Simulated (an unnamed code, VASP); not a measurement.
## One calculation of RhPbCl3, two programs

```
Rh Pb Cl
1.0
     4.86369    0.00000    0.00000
     0.00000    4.86369    0.00000
     0.00000    0.00000    4.86369
Rh Pb Cl
1 1 3
Cartesian
  0.0000 0.0000 0.0000
  2.4318 2.4318 2.4318
  0.0000 2.4318 2.4318
  2.4318 0.0000 2.4318
  2.4318 2.4318 0.0000
```

Alike in both runs: task relaxation of cell and atoms; functional PBE; k mesh 4 × 4 × 4; occupations gaussian, width 0.1 eV; collinear spin.

|  | VASP | unnamed code |
| --- | --- | --- |
| version | VASP 6.6.1 | unnamed code |
| potentials or method | VASP PAW PBE potentials, release 64 (Rh_pv, Pb_d, Cl) | scalar-relativistic, plane waves, PAW |
| plane-wave cutoff (eV) | 600 | 420 |
| valence electrons in the cell | 50 | 52 |

```tsv
	VASP	unnamed code	unnamed code less VASP
gap on the k mesh at the Fermi level, each at its own relaxed structure (eV)	none	none	-
net moment per atom (μB)	0.37	0.37	-0.001
size of the moment on the site where the two differ most (μB)	1.68	1.78	+0.107
relaxed volume (Å³/atom)	34.73	34.54	-0.195
relaxed length of the cell vector where the two differ most in proportion (Å)	5.579	5.569	-0.0105
```

Site moments also hang on the region over which each program counts them. A gap of «none» marks a metal or a gap that the smearing closes. VASP's potentials hold 50 valence electrons a cell and the unnamed code's 52, so a difference there can come from the potentials and not from the codes.

Neither program's run includes spin-orbit coupling. Noted on VASP's run: the volume moved by over 15 %.

Cost of the runs:

- unnamed code: 50 s of wall time on 1 thread of an Arm Neoverse V2, started by `dft run input.yaml --threads 1 --pin off --max-ram 2560MiB --backend cpu --events-out ev --progress --plain --runs-dir out`.

Each time is that of a single run on a host shared with other jobs, which can slow it. The unnamed code's time covers its whole relaxation, of 8 steps. The unnamed code was a development build.
